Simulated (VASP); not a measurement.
# In3O (Fm-3m) in VASP: single point with PBE

Aim: the single point of In3O with PBE.

Everything below comes from runs of VASP 6.6.1. Logs are shortened: lines on timing, memory, paths and dates and some standing lists are left out, and cuts for length are marked.

## 1. The cell of the first run

Symmetry: Fm-3m, No. 225, cubic system. The conventional cell has a = 7.055 Å, b = 7.055 Å, c = 7.055 Å, α = 90.00°, β = 90.00°, γ = 90.00°. Within 4.0 Å of In (site symmetry -43m) lie 10 In at 3.06 to 3.53 Å and 4 O at 3.06 Å. In (site symmetry m-3m) has 8 In at 3.06 Å and 6 O at 3.53 Å within 4.0 Å. Within 4.0 Å of O (site symmetry m-3m) lie 14 In at 3.06 to 3.53 Å.

The cell was generated, and may not be a known phase.

## 2. Single point, PBE

File INCAR:

```
SYSTEM = In3O
PREC = Accurate
ENCUT = 600
EDIFF = 1E-6
ISMEAR = 0
SIGMA = 0.2
LREAL = .False.
LASPH = .True.
NELM = 120
ALGO = Normal
ISIF = 2
LWAVE = .False.
LCHARG = .False.
GGA = PE
NBANDS = 30
GGA_COMPAT = .False.
```

File KPOINTS:

```
Automatic mesh
0
Gamma
  5 5 5
  0 0 0
```

File POSCAR:

```
In3O
1.0
    0.0000000000      3.5276233594      3.5276233594
    3.5276233594      0.0000000000      3.5276233594
    3.5276233594      3.5276233594      0.0000000000
In O
3 1
Direct
    0.2500000000      0.2500000000      0.2500000000
    0.7500000000      0.7500000000      0.7500000000
    0.5000000000      0.5000000000      0.5000000000
    0.0000000000      0.0000000000      0.0000000000
```

Potentials or basis: VASP PAW PBE potentials, release 64 (In_d, O).

Run with:

```sh
$ cat potpaw_PBE.64/In_d/POTCAR potpaw_PBE.64/O/POTCAR > POTCAR
$ mpirun -np 1 vasp_std > vasp.out
```

OUTCAR:

```text
SYSTEM = In3O
   PREC = Accurate
   ENCUT = 600
   EDIFF = 1E-6
   ISMEAR = 0
   LREAL = .False.
   LASPH = .True.
   NELM = 120
   ISIF = 2
   GGA = PE

 ion  position               nearest neighbor table
   1  0.250  0.250  0.250-   3 3.06   3 3.06   3 3.06   3 3.06   2 3.53   2 3.53   2 3.53   2 3.53
                             2 3.53   2 3.53
   2  0.750  0.750  0.750-   3 3.06   3 3.06   3 3.06   3 3.06   1 3.53   1 3.53   1 3.53   1 3.53
                             1 3.53   1 3.53
   3  0.500  0.500  0.500-   1 3.06   1 3.06   1 3.06   1 3.06   2 3.06   2 3.06   2 3.06   2 3.06

   4  0.000  0.000  0.000-

  LATTYP: Found a face centered cubic cell.
 ALAT       =     7.0552467188

  Lattice vectors:

 A1 = (   0.0000000000,   3.5276233594,   3.5276233594)
 A2 = (   3.5276233594,   0.0000000000,   3.5276233594)
 A3 = (   3.5276233594,   3.5276233594,   0.0000000000)

Analysis of symmetry for initial positions (statically):
=====================================================================
 Subroutine PRICEL returns:
 Original cell was already a primitive cell.

 Routine SETGRP: Setting up the symmetry group for a
 face centered cubic supercell.

 Subroutine GETGRP returns: Found 48 space group operations
 (whereof 48 operations were pure point group operations)
 out of a pool of 48 trial point group operations.

The static configuration has the point symmetry O_h .

Analysis of symmetry for dynamics (positions and initial velocities):
=====================================================================
 Subroutine PRICEL returns:
 Original cell was already a primitive cell.

 Routine SETGRP: Setting up the symmetry group for a
 face centered cubic supercell.

 Subroutine GETGRP returns: Found 48 space group operations
 (whereof 48 operations were pure point group operations)
 out of a pool of 48 trial point group operations.

The dynamic configuration has the point symmetry O_h .

 Subroutine INISYM returns: Found 48 space group operations
 (whereof 48 operations are pure point group operations),
 and found     1 'primitive' translations

----------------------------------------------------------------------------------------

                                     Primitive cell

  volume of cell :      87.7964

  direct lattice vectors                    reciprocal lattice vectors
     0.000000000  3.527623359  3.527623359    -0.141738488  0.141738488  0.141738488
     3.527623359  0.000000000  3.527623359     0.141738488 -0.141738488  0.141738488
     3.527623359  3.527623359  0.000000000     0.141738488  0.141738488 -0.141738488

  length of vectors
     4.988812798  4.988812798  4.988812798     0.245498262  0.245498262  0.245498262

  position of ions in fractional coordinates (direct lattice)
     0.250000000  0.250000000  0.250000000
     0.750000000  0.750000000  0.750000000
     0.500000000  0.500000000  0.500000000
     0.000000000  0.000000000  0.000000000

  ion indices of the primitive-cell ions
   primitive index   ion index
                 1           1
                 2           2
                 3           3
                 4           4

----------------------------------------------------------------------------------------

 KPOINTS: Automatic mesh

Automatic generation of k-mesh.
 Grid dimensions read from file:
 generate k-points for:    5    5    5

 Generating k-lattice:

  Cartesian coordinates                     Fractional coordinates (reciprocal lattice)
    -0.028347698  0.028347698  0.028347698     0.200000000  0.000000000  0.000000000
     0.028347698 -0.028347698  0.028347698     0.000000000  0.200000000  0.000000000
     0.028347698  0.028347698 -0.028347698     0.000000000  0.000000000  0.200000000

  Length of vectors
     0.049099652  0.049099652  0.049099652

  Shift w.r.t. Gamma in fractional coordinates (k-lattice)
     0.000000000  0.000000000  0.000000000

 Subroutine IBZKPT returns following result:
 ===========================================

 Found     10 irreducible k-points:

 Following reciprocal coordinates:
            Coordinates               Weight
  0.000000  0.000000  0.000000      1.000000
  0.200000  0.000000  0.000000      8.000000
  0.400000  0.000000  0.000000      8.000000
  0.200000  0.200000  0.000000      6.000000
  0.400000  0.200000  0.000000     24.000000
 -0.400000  0.200000  0.000000     24.000000
 -0.200000  0.200000  0.000000     12.000000
  0.400000  0.400000  0.000000      6.000000
 -0.400000  0.400000  0.000000     12.000000
 -0.400000  0.400000  0.200000     24.000000
   k-points           NKPTS =     10   k-points in BZ     NKDIM =     10   number of bands    NBANDS=     30
   number of dos      NEDOS =    301   number of ions     NIONS =      4
   total plane-waves  NPLWV =  64000
   dimension x,y,z NGX =    40 NGY =   40 NGZ =   40
   dimension x,y,z NGXF=    80 NGYF=   80 NGZF=   80
   ions per type =               3   1
   NGX,Y,Z   is equivalent  to a cutoff of  13.33, 13.33, 13.33 a.u.
   NGXF,Y,Z  is equivalent  to a cutoff of  26.66, 26.66, 26.66 a.u.
 SYSTEM =  In3O
   PREC   = accura    normal or accurate (medium, high low for compatibility)
   ISTART =      0    job   : 0-new  1-cont  2-samecut
   ICHARG =      2    charge: 1-file 2-atom 10-const
   ISPIN  =      1    spin polarized calculation?
   LNONCOLLINEAR =      F non collinear calculations
   LSORBIT =      F    spin-orbit coupling
   LASPH  =      T    aspherical Exc in radial PAW
   ENCUT  =  600.0 eV  44.10 Ry    6.64 a.u.   9.96  9.96  9.96*2*pi/ulx,y,z
   NELM   =    120;   NELMIN=  2; NELMDL= -5     # of ELM steps
   EDIFF  = 0.1E-05   stopping-criterion for ELM
   LREAL  =      F    real-space projection
   EDIFFG = 0.1E-04   stopping-criterion for IOM
   NSW    =      0    number of steps for IOM
   IBRION =     -1    ionic relax: 0-MD 1-quasi-New 2-CG
   NFREE  =      0    steps in history (QN), initial steepest desc. (CG)
   ISIF   =      2    stress and relaxation
   ISYM   =      2    0-nonsym 1-usesym 2-fastsym
   POTIM  = 0.5000    time-step for ionic-motion
   TEBEG  =    0.0;   TEEND  =   0.0 temperature during run
   PSTRESS=    0.0 pullay stress
   NELECT =      45.0000    total number of electrons
   NUPDOWN=      -1.0000    fix difference up-down
   EMIN   =  10.00;   EMAX   =-10.00  energy-range for DOS
   EFERMI =   0.00;   METHOD = LEGACY
   ISMEAR =     0;   SIGMA  =   0.20  broadening in eV -4-tet -1-fermi 0-gaus
   EFERMI_NEDOS =   21; number of points for ismear=-14 and -15
   IALGO  =     38    algorithm
   IMIX   =      4    mixing-type and parameters
     AMIX     =   0.40;   BMIX     =  1.00
     AMIX_MAG =   1.60;   BMIX_MAG =  1.00
  volume/ion in A,a.u.               =      21.95       148.12
  Fermi-wavevector in a.u.,A,eV,Ry     =   1.310147  2.475819 23.354209  1.716486
  Thomas-Fermi vector in A             =   2.440698
   LORBIT       =      0    0 simple, 1 ext, 2 COOP (PROOUT), +10 PAW based schemes
   GGA     = PE    functional components
   LHFCALC =     F    Hartree Fock is set to
   AEXX    =    0.0000 exact exchange contribution
   IVDW    =     0    specifies the selected vdW correction
   LEPSILON=     F    determine dielectric tensor
   LRPA    =     F    only Hartree local field effects (RPA)
 non-spin polarized calculation
 Gauss-broadening in eV      SIGMA  =   0.20
  energy-cutoff  :      600.00
  volume of cell :       87.80
 maximum number of plane-waves:      2945
   NGX = 19   NGY = 19   NGZ = 19

 number of electron      45.0000021 magnetization

 Free energy of the ion-electron system (eV)
  ---------------------------------------------------
  ext. energy  EPLUGINS =         0.00000000
  ---------------------------------------------------
  free energy    TOTEN  =       -12.24601159 eV

  energy without entropy =      -12.19565280  energy(sigma->0) =      -12.22083219

 E-fermi :   6.5008     XC(G=0): -10.2525

 val. band max:        6.2945362468   @ k =  -0.4000   0.4000   0.0000
 cond. band min:       6.5660755662   @ k =  -0.4000   0.2000   0.0000
 fundamental gap:      0.2715393194
 Fermi energy:         6.5007999893

 k-point     1 :       0.0000    0.0000    0.0000
  band No.  band energies     occupation
      1      -9.5076      2.00000
      2      -8.3708      2.00000
      3      -8.3708      2.00000
      4      -8.3708      2.00000
      5      -8.3574      2.00000
      6      -8.3574      2.00000
[... 22 lines left out ...]
     29      13.5695      0.00000
     30      13.5695      0.00000

 k-point     2 :       0.2000    0.0000    0.0000
  band No.  band energies     occupation
      1      -9.5001      2.00000
      2      -8.3892      2.00000
      3      -8.3892      2.00000
      4      -8.3752      2.00000
      5      -8.3271      2.00000
      6      -8.3271      2.00000
[... 22 lines left out ...]
     29      13.1110      0.00000
     30      13.1110      0.00000

 k-point     3 :       0.4000    0.0000    0.0000
  band No.  band energies     occupation
      1      -9.4896      2.00000
      2      -8.4164      2.00000
      3      -8.4164      2.00000
      4      -8.3692      2.00000
      5      -8.2694      2.00000
      6      -8.2694      2.00000
[... 22 lines left out ...]
     29      13.2297      0.00000
     30      13.2297      0.00000

 k-point     4 :       0.2000    0.2000    0.0000
  band No.  band energies     occupation
      1      -9.5000      2.00000
      2      -8.4017      2.00000
      3      -8.4017      2.00000
      4      -8.3629      2.00000
      5      -8.3175      2.00000
      6      -8.3170      2.00000
[... 154 lines left out ...]
     29      13.3910      0.00000
     30      14.5554      0.00000

 k-point     9 :      -0.4000    0.4000    0.0000
  band No.  band energies     occupation
      1      -9.5011      2.00000
      2      -8.4323      2.00000
      3      -8.4197      2.00000
      4      -8.3787      2.00000
      5      -8.2231      2.00000
      6      -8.2091      2.00000
[... 22 lines left out ...]
     29      13.9046      0.00000
     30      13.9603      0.00000

 k-point    10 :      -0.4000    0.4000    0.2000
  band No.  band energies     occupation
      1      -9.4982      2.00000
      2      -8.4259      2.00000
      3      -8.4105      2.00000
      4      -8.3882      2.00000
      5      -8.2334      2.00000
      6      -8.2244      2.00000
[... 22 lines left out ...]
     29      13.1605      0.00000
     30      14.0343      0.00000

------------------------ aborting loop because EDIFF is reached ----------------------------------------

  FORCE on cell =-STRESS in cart. coord.  units (eV):
  Direction    XX          YY          ZZ          XY          YZ          ZX
  --------------------------------------------------------------------------------------
  -------------------------------------------------------------------------------------
  Total       -0.0344543     -0.0344543     -0.0344543     -0.0000000     -0.0000000     -0.0000000
  in kB       -0.6287487     -0.6287487     -0.6287487     -0.0000000     -0.0000000     -0.0000000
  external PRESSURE =      -0.6287487 kB  Pullay stress =       0.0000000 kB

 VOLUME and BASIS-vectors are now :
 -----------------------------------------------------------------------------
  energy-cutoff  :      600.00
  volume of cell :       87.80
      direct lattice vectors                 reciprocal lattice vectors
     0.000000000  3.527623359  3.527623359    -0.141738488  0.141738488  0.141738488
     3.527623359  0.000000000  3.527623359     0.141738488 -0.141738488  0.141738488
     3.527623359  3.527623359  0.000000000     0.141738488  0.141738488 -0.141738488

 POSITION                                       TOTAL-FORCE (eV/Angst)
 -----------------------------------------------------------------------------------
      1.76381      1.76381      1.76381         0.000000      0.000000      0.000000
      5.29144      5.29144      5.29144        -0.000000     -0.000000     -0.000000
      3.52762      3.52762      3.52762        -0.000000     -0.000000     -0.000000
      0.00000      0.00000      0.00000        -0.000000     -0.000000     -0.000000
 -----------------------------------------------------------------------------------
    total drift:                               -0.000000     -0.000000      0.000000

  FREE ENERGIE OF THE ION-ELECTRON SYSTEM (eV)
  ---------------------------------------------------
  free  energy   TOTEN  =       -12.2460115870 eV

  energy  without entropy=      -12.1956527993  energy(sigma->0) =      -12.22083219
```

It took 50 s on 1 thread of Intel Xeon 8481C, shared host; peak memory 0.25 GiB.

What came out:

```yaml
Free_energy: -12.2460 eV
Pressure: -0.1 GPa
Band_gap_on_the_k_mesh: zero (an odd number of electrons rules out a gap without spin polarisation)
```

Caveat: spin-orbit coupling is left out, which moves the levels of the heavy elements.

The gap in the log of VASP goes by the Fermi energy; the results here count the filled bands.